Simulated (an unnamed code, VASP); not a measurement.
## AgBr: VASP beside the unnamed code

Contents of INCAR:

```
SYSTEM = AgBr
PREC     = Accurate       ! precision mode
ENCUT    = 400            ! plane-wave cutoff, eV
EDIFF    = 1E-8           ! SCF threshold, eV
ISMEAR   = -1             ! smearing method
SIGMA    = 0.03           ! smearing width, eV
LREAL    = .False.        ! projectors in reciprocal space
LASPH    = .True.         ! aspherical terms in the spheres
NELM     = 120            ! most SCF steps
ALGO     = Normal         ! electronic algorithm
ISIF     = 2              ! what is computed and relaxed
LWAVE    = .False.        ! write WAVECAR
LCHARG   = .False.        ! write CHGCAR
GGA      = PE             ! functional
LEFG     = .True.       
NBANDS   = 16             ! bands
GGA_COMPAT= .False.
```

The input KPOINTS:

```
regular mesh
0
Gamma
  7 7 7
  0 0 0
```

The input POSCAR:

```
AgBr
1.0
    0.0000000000      2.8763975868      2.8763975868
    2.8763975868      0.0000000000      2.8763975868
    2.8763975868      2.8763975868      0.0000000000
Ag Br
1 1
Direct
    0.5000000000      0.5000000000      0.5000000000
    0.0000000000      0.0000000000      0.0000000000
```

Input for the unnamed code:

```yaml
crystal:
  lattice:
    - [0.0, 2.8763975868, 2.8763975868]
    - [2.8763975868, 0.0, 2.8763975868]
    - [2.8763975868, 2.8763975868, 0.0]
  atoms:
    - { symbol: Ag, position: [0.5, 0.5, 0.5] }
    - { symbol: Br, position: [0.0, 0.0, 0.0] }
kpoints:
  mp_grid: { grid: [7, 7, 7] }
scf:
  occupations: { method: fermi_dirac, width: 0.03 }
hamiltonian:
  xc: pbe
  pseudopotentials: { kind: all_electron, datasets: crystal }
output:
  forces: true
  stress: true
  eigenvalues: true
  efg: { contact_densities: true }
```

Change from the starting cell: volume scaled by 0.99, crystal datasets.

Alike in both runs: task electric field gradients; functional PBE; k mesh 7 × 7 × 7; occupations fermi-dirac, width 0.03 eV; no spin polarisation.

```csv
,VASP,unnamed code
version,VASP 6.6.1,unnamed code
potentials or method,"VASP PAW PBE potentials, release 64 (Ag, Br), cutoff 400 eV","all-electron PAW with datasets made for the crystal, scalar-relativistic"
```

```csv
,VASP,unnamed code,unnamed code less VASP
pressure (GPa),1.8,2.0,+0.24
```

The unnamed code ran all-electron here, and VASP with PAW potentials.

How long it took:

- unnamed code: 2.4 s of wall time on 1 thread of an Intel Xeon 6975P-C (Granite Rapids), started by `dft run input.yaml --threads 1 --pin off --max-ram 3072MiB --backend cpu --events-out ev --progress --plain --runs-dir out`.

Each time is that of a single run on a host shared with other jobs, which can slow it. A run may also have computed things that aren't shown. The unnamed code was a development build.
